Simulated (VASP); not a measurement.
A run of VASP 6.6.1 is set up as follows.

INCAR

```
SYSTEM = As
PREC = Accurate
ENCUT = 510
EDIFF = 1E-6
ISMEAR = 0
SIGMA = 0.15
LREAL = .FALSE.
LASPH = .TRUE.
NELM = 120
ALGO = Normal
ISIF = 2
LWAVE = .FALSE.
LCHARG = .FALSE.
GGA = PS
NBANDS = 22
GGA_COMPAT = .FALSE.
```

The input KPOINTS:

```
regular mesh
0
G
  18 18 18
  0 0 0
```

Contents of POSCAR:

```
As
1.0
    1.9079456994      1.1015529631      3.4857700000
   -1.9079456994      1.1015529631      3.4857700000
    0.0000000000     -2.2031059263      3.4857700000
As
2
Direct
    0.2275400000      0.2275400000      0.2275400000
    0.7724600000      0.7724600000      0.7724600000
```

Potentials or basis: VASP PAW PBE potentials, release 64 (As_d).

Launch:

```bash
$ cat potpaw_PBE.64/As_d/POTCAR > POTCAR
$ mpirun -np 1 vasp_std > vasp.out
```

(1) Estimate the band gap on the k mesh.

(2) Predict the largest force.

(3) Predict the pressure.

## Answers

(1) zero (bands 15 and 16 overlap by 0.43 eV).

(2) 0.024 eV/Å.

(3) -2.0 GPa.

Caveat: the cell differs from its parent crystal (strain +0.015 along x and y, +0.000 along z); the PAW data sets were made with another functional, which shifts forces and pressure a little.

The PBEsol single point behind this (2 atoms in its input) took 6 min (wall time) on one MPI rank of Intel Xeon Platinum 8259CL (Skylake/Cascade Lake). The host was shared, so the time is rough.
